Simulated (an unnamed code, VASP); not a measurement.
## Two plane-wave programs on SiB3

```xyz
8
Lattice="3.9947 0.0000 0.0000 0.0000 3.9947 0.0000 0.0000 0.0000 3.9947" Properties=species:S:1:pos:R:3 pbc="T T T"
B     0.9987    0.0000    1.9974
B     1.9974    2.9960    0.0000
B     2.9960    0.0000    1.9974
B     1.9974    0.9987    0.0000
B     0.0000    1.9974    2.9960
B     0.0000    1.9974    0.9987
Si    0.0000    0.0000    0.0000
Si    1.9974    1.9974    1.9974
```

Alike in both runs: task single point; functional r2SCAN; k mesh 9 × 9 × 9; no spin polarisation.

|  | VASP | unnamed code |
| --- | --- | --- |
| version | VASP 6.6.1 | unnamed code |
| potentials or method | VASP PAW PBE potentials, release 64 (B, Si) | PAW plane waves |
| plane-wave cutoff (eV) | 550 | 500 |
| occupations | fermi-dirac, width 0.1 eV | fermi-dirac |
| valence electrons in the cell | 26 | 26 |

```csv
,VASP,unnamed code,unnamed code less VASP
pressure (GPa),-5.0,-5.0,+0.06
```

VASP's potentials were made for PBE, not for r2SCAN.
